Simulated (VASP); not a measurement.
# Ge in VASP: single point with PBEsol

Aim: the single point of Ge with PBEsol.

Program: VASP 6.6.1. These are calculated values, not measurements. Logs are shortened: lines on timing, memory, paths and dates and some standing lists are left out, and cuts for length are marked.

## Step 1: The cell of the first run

The cell holds a sheet with vacuum, 2 atoms: a = 3.978 Å, b = 3.978 Å, c = 16.629 Å, α = 90.00°, β = 90.00°, γ = 120.00°.

## Step 2: Single point, PBEsol

The input, INCAR:

```
PREC     = Accurate       # precision mode
ENCUT    = 410            # plane-wave cutoff, eV
EDIFF    = 1E-6           # SCF threshold, eV
ISMEAR   = 0              # smearing method
SIGMA    = 0.03           # smearing width, eV
LREAL    = False          # projectors in reciprocal space
LASPH    = True           # aspherical terms in the spheres
NELM     = 120            # most SCF steps
ALGO     = Normal         # electronic algorithm
ISIF     = 2              # what is computed and relaxed
LWAVE    = False          # write WAVECAR
LCHARG   = True           # write CHGCAR
LDIPOL   = True         
IDIPOL   = 3            
DIPOL    = 0.5 0.5 0.500
GGA      = PS             # functional
LELF     = True           # ELF
LVHAR    = True         
LVACPOTAV= True         
NBANDS   = 21             # bands
GGA_COMPAT= False        
NELMDL   = -8
```

The input, KPOINTS:

```
regular mesh
0
Gamma
  12 12 1
```

The input, POSCAR:

```
Ge
1.0
    3.9778889754      0.0000000000      0.0000000000
   -1.9889444877      3.4449529061      0.0000000000
    0.0000000000      0.0000000000     16.6288317309
Ge
2
Direct
    0.3333333333      0.6666666667      0.4810921254
    0.6666666667      0.3333333333      0.5189078746
```

Potentials or basis: VASP PAW PBE potentials, release 64 (Ge_d).

The run is started by

```
cat potpaw_PBE.64/Ge_d/POTCAR > POTCAR
mpirun -np 1 vasp_std > vasp.out
```

OUTCAR:

```text
PREC = Accurate
   ENCUT = 410
   EDIFF = 1E-6
   ISMEAR = 0
   LREAL = False
   LASPH = True
   NELM = 120
   ISIF = 2
   GGA = PS
   NELMDL = -8

 ion  position               nearest neighbor table
   1  0.333  0.667  0.481-   2 2.38   2 2.38   2 2.38
   2  0.667  0.333  0.519-   1 2.38   1 2.38   1 2.38

  LATTYP: Found a hexagonal cell.
 ALAT       =     3.9778889754
 C/A-ratio  =     4.1803156985

  Lattice vectors:

 A1 = (   3.9778889754,   0.0000000000,   0.0000000000)
 A2 = (  -1.9889444877,   3.4449529061,   0.0000000000)
 A3 = (   0.0000000000,   0.0000000000,  16.6288317309)

Analysis of symmetry for initial positions (statically):
=====================================================================
 Subroutine PRICEL returns:
 Original cell was already a primitive cell.

 Routine SETGRP: Setting up the symmetry group for a
 hexagonal supercell.

 Subroutine GETGRP returns: Found 12 space group operations
 (whereof 12 operations were pure point group operations)
 out of a pool of 24 trial point group operations.

The static configuration has the point symmetry D_3d.

Analysis of symmetry for dynamics (positions and initial velocities):
=====================================================================
 Subroutine PRICEL returns:
 Original cell was already a primitive cell.

 Routine SETGRP: Setting up the symmetry group for a
 hexagonal supercell.

 Subroutine GETGRP returns: Found 12 space group operations
 (whereof 12 operations were pure point group operations)
 out of a pool of 24 trial point group operations.

The dynamic configuration has the point symmetry D_3d.

 Subroutine INISYM returns: Found 12 space group operations
 (whereof 12 operations are pure point group operations),
 and found     1 'primitive' translations

----------------------------------------------------------------------------------------

                                     Primitive cell

  volume of cell :     227.8755

  direct lattice vectors                    reciprocal lattice vectors
     3.977888975  0.000000000  0.000000000     0.251389621  0.145139865  0.000000000
    -1.988944488  3.444952906  0.000000000     0.000000000  0.290279730  0.000000000
     0.000000000  0.000000000 16.628831731     0.000000000  0.000000000  0.060136516

  length of vectors
     3.977888975  3.977888975 16.628831731     0.290279730  0.290279730  0.060136516

  position of ions in fractional coordinates (direct lattice)
     0.333333333  0.666666667  0.481092125
     0.666666667  0.333333333  0.518907875

  ion indices of the primitive-cell ions
   primitive index   ion index
                 1           1
                 2           2

----------------------------------------------------------------------------------------

 KPOINTS: regular mesh

Automatic generation of k-mesh.
 Grid dimensions read from file:
 generate k-points for:   12   12    1

 Generating k-lattice:

  Cartesian coordinates                     Fractional coordinates (reciprocal lattice)
     0.020949135  0.012094989  0.000000000     0.083333333  0.000000000  0.000000000
     0.000000000  0.024189978  0.000000000     0.000000000  0.083333333  0.000000000
     0.000000000  0.000000000  0.060136516     0.000000000  0.000000000  1.000000000

  Length of vectors
     0.024189978  0.024189978  0.060136516

  Shift w.r.t. Gamma in fractional coordinates (k-lattice)
     0.000000000  0.000000000  0.000000000

 Subroutine IBZKPT returns following result:
 ===========================================

 Found     19 irreducible k-points:

 Following reciprocal coordinates:
            Coordinates               Weight
  0.000000  0.000000  0.000000      1.000000
  0.083333  0.000000  0.000000      6.000000
  0.166667 -0.000000  0.000000      6.000000
  0.250000 -0.000000  0.000000      6.000000
  0.333333  0.000000  0.000000      6.000000
  0.416667  0.000000  0.000000      6.000000
[... 11 lines left out ...]
  0.333333  0.250000  0.000000     12.000000
  0.333333  0.333333  0.000000      2.000000
   k-points           NKPTS =     19   k-points in BZ     NKDIM =     19   number of bands    NBANDS=     21
   number of dos      NEDOS =    301   number of ions     NIONS =      2
   total plane-waves  NPLWV =  87808
   dimension x,y,z NGX =    28 NGY =   28 NGZ =  112
   dimension x,y,z NGXF=    56 NGYF=   56 NGZF=  224
   ions per type =               2
   NGX,Y,Z   is equivalent  to a cutoff of  11.70, 11.70, 11.20 a.u.
   NGXF,Y,Z  is equivalent  to a cutoff of  23.40, 23.40, 22.39 a.u.
 SYSTEM =  unknown system
   PREC   = accura    normal or accurate (medium, high low for compatibility)
   ISTART =      0    job   : 0-new  1-cont  2-samecut
   ICHARG =      2    charge: 1-file 2-atom 10-const
   ISPIN  =      1    spin polarized calculation?
   LNONCOLLINEAR =      F non collinear calculations
   LSORBIT =      F    spin-orbit coupling
   LASPH  =      T    aspherical Exc in radial PAW
   ENCUT  =  410.0 eV  30.13 Ry    5.49 a.u.   6.57  6.57 27.45*2*pi/ulx,y,z
   NELM   =    120;   NELMIN=  2; NELMDL= -8     # of ELM steps
   EDIFF  = 0.1E-05   stopping-criterion for ELM
   LREAL  =      F    real-space projection
   EDIFFG = 0.1E-04   stopping-criterion for IOM
   NSW    =      0    number of steps for IOM
   IBRION =     -1    ionic relax: 0-MD 1-quasi-New 2-CG
   NFREE  =      0    steps in history (QN), initial steepest desc. (CG)
   ISIF   =      2    stress and relaxation
   ISYM   =      2    0-nonsym 1-usesym 2-fastsym
   POTIM  = 0.5000    time-step for ionic-motion
   TEBEG  =    0.0;   TEEND  =   0.0 temperature during run
   PSTRESS=    0.0 pullay stress
   NELECT =      28.0000    total number of electrons
   NUPDOWN=      -1.0000    fix difference up-down
   EMIN   =  10.00;   EMAX   =-10.00  energy-range for DOS
   EFERMI =   0.00;   METHOD = LEGACY
   ISMEAR =     0;   SIGMA  =   0.03  broadening in eV -4-tet -1-fermi 0-gaus
   EFERMI_NEDOS =   21; number of points for ismear=-14 and -15
   IALGO  =     38    algorithm
   IMIX   =      4    mixing-type and parameters
     AMIX     =   0.40;   BMIX     =  1.00
     AMIX_MAG =   1.60;   BMIX_MAG =  1.00
  volume/ion in A,a.u.               =     113.94       768.89
  Fermi-wavevector in a.u.,A,eV,Ry     =   0.813882  1.538015  9.012559  0.662404
  Thomas-Fermi vector in A             =   1.923688
   LORBIT       =      0    0 simple, 1 ext, 2 COOP (PROOUT), +10 PAW based schemes
   GGA     = PS    functional components
   LHFCALC =     F    Hartree Fock is set to
   AEXX    =    0.0000 exact exchange contribution
   IVDW    =     0    specifies the selected vdW correction
   LEPSILON=     F    determine dielectric tensor
   LRPA    =     F    only Hartree local field effects (RPA)
 non-spin polarized calculation
 Gauss-broadening in eV      SIGMA  =   0.03
  energy-cutoff  :      410.00
  volume of cell :      227.88
 maximum number of plane-waves:      4387
 NGX is ok and might be reduce to    28

 number of electron      27.9999993 magnetization

 dipolmoment           0.000000      0.000000     -0.000000 electrons x Angstroem

 Free energy of the ion-electron system (eV)
  ---------------------------------------------------
  ext. energy  EPLUGINS =         0.00000000
  ---------------------------------------------------
  free energy    TOTEN  =        -8.73689683 eV

  energy without entropy =       -8.73642667  energy(sigma->0) =       -8.73666175

 E-fermi :  -2.7096     XC(G=0):  -2.7708

 val. band max:       -2.7096022893   @ k =   0.3333   0.3333   0.0000
 cond. band min:      -2.7096022641   @ k =   0.3333   0.3333   0.0000
 fundamental gap:      0.0000000253
 Fermi energy:        -2.7096022767

 k-point     1 :       0.0000    0.0000    0.0000
  band No.  band energies     occupation
      1     -27.2467      2.00000
      2     -27.2467      2.00000
      3     -27.1928      2.00000
      4     -27.1928      2.00000
      5     -27.1908      2.00000
      6     -27.0919      2.00000
[... 13 lines left out ...]
     20       1.8793      0.00000
     21       3.1451      0.00000

 k-point     2 :       0.0833    0.0000    0.0000
  band No.  band energies     occupation
      1     -27.2519      2.00000
      2     -27.2512      2.00000
      3     -27.2014      2.00000
      4     -27.1873      2.00000
      5     -27.1785      2.00000
      6     -27.0878      2.00000
[... 13 lines left out ...]
     20       1.9494      0.00000
     21       3.1145      0.00000

 k-point     3 :       0.1667   -0.0000    0.0000
  band No.  band energies     occupation
      1     -27.2617      2.00000
      2     -27.2603      2.00000
      3     -27.2108      2.00000
      4     -27.1761      2.00000
      5     -27.1634      2.00000
      6     -27.0768      2.00000
[... 13 lines left out ...]
     20       2.2806      0.00000
     21       3.0053      0.00000

 k-point     4 :       0.2500   -0.0000    0.0000
  band No.  band energies     occupation
      1     -27.2696      2.00000
      2     -27.2689      2.00000
      3     -27.2216      2.00000
      4     -27.1656      2.00000
      5     -27.1522      2.00000
      6     -27.0632      2.00000
[... 13 lines left out ...]
     20       3.2780      0.00000
     21       3.4010      0.00000

 k-point     5 :       0.3333    0.0000    0.0000
  band No.  band energies     occupation
      1     -27.2750      2.00000
      2     -27.2728      2.00000
      3     -27.2331      2.00000
      4     -27.1586      2.00000
      5     -27.1471      2.00000
      6     -27.0563      2.00000
[... 13 lines left out ...]
     20       4.1034      0.00000
     21       4.6097      0.00000
[... 262 lines left out ...]
     20       5.0679      0.00000
     21       5.2603      0.00000

 k-point    17 :       0.2500    0.2500    0.0000
  band No.  band energies     occupation
      1     -27.3022      2.00000
      2     -27.2599      2.00000
      3     -27.2439      2.00000
      4     -27.1552      2.00000
      5     -27.0981      2.00000
      6     -27.0791      2.00000
[... 13 lines left out ...]
     20       4.1738      0.00000
     21       4.4197      0.00000

 k-point    18 :       0.3333    0.2500    0.0000
  band No.  band energies     occupation
      1     -27.3084      2.00000
      2     -27.2558      2.00000
      3     -27.2490      2.00000
      4     -27.1499      2.00000
      5     -27.0952      2.00000
      6     -27.0736      2.00000
[... 13 lines left out ...]
     20       4.5788      0.00000
     21       5.0271      0.00000

 k-point    19 :       0.3333    0.3333    0.0000
  band No.  band energies     occupation
      1     -27.3121      2.00000
      2     -27.2522      2.00000
      3     -27.2522      2.00000
      4     -27.1476      2.00000
      5     -27.0789      2.00000
      6     -27.0789      2.00000
[... 13 lines left out ...]
     20       4.2776      0.00000
     21       4.3944      0.00000

------------------------ aborting loop because EDIFF is reached ----------------------------------------

  FORCE on cell =-STRESS in cart. coord.  units (eV):
  Direction    XX          YY          ZZ          XY          YZ          ZX
  --------------------------------------------------------------------------------------
  -------------------------------------------------------------------------------------
  Total        0.1154873      0.1154873     -0.0480355     -0.0000000      0.0000000      0.0000000
  in kB        0.8119836      0.8119836     -0.3377340     -0.0000000      0.0000000      0.0000000
  external PRESSURE =       0.4287444 kB  Pullay stress =       0.0000000 kB

 VOLUME and BASIS-vectors are now :
 -----------------------------------------------------------------------------
  energy-cutoff  :      410.00
  volume of cell :      227.88
      direct lattice vectors                 reciprocal lattice vectors
     3.977888975  0.000000000  0.000000000     0.251389621  0.145139865  0.000000000
    -1.988944488  3.444952906  0.000000000     0.000000000  0.290279730  0.000000000
     0.000000000  0.000000000 16.628831731     0.000000000  0.000000000  0.060136516

 POSITION                                       TOTAL-FORCE (eV/Angst)
 -----------------------------------------------------------------------------------
     -0.00000      2.29664      8.00000        -0.000000      0.000000     -0.104711
      1.98894      1.14832      8.62883         0.000000     -0.000000      0.104711
 -----------------------------------------------------------------------------------
    total drift:                                0.000000      0.000000      0.000000

  FREE ENERGIE OF THE ION-ELECTRON SYSTEM (eV)
  ---------------------------------------------------
  free  energy   TOTEN  =        -8.7368968305 eV

  energy  without entropy=       -8.7364266725  energy(sigma->0) =       -8.73666175

 vacuum level on the upper side and lower side of the slab         1.816         1.816
```

Wall time 3.2 min (1 thread of Intel Xeon 8481C, shared host); peak memory 0.28 GiB.

What came out:

```yaml
Free_energy: -8.7369 eV
Largest_force: 0.105 eV/Å
Band_gap_on_the_k_mesh: zero (filled and empty bands touch)
```

Forces in eV/Å, atoms in the order of the input:
```
Ge   0.000  0.000 -0.105
Ge   0.000  0.000  0.105
```

Caveat: the PAW data sets were made with another functional, which shifts forces and pressure a little.
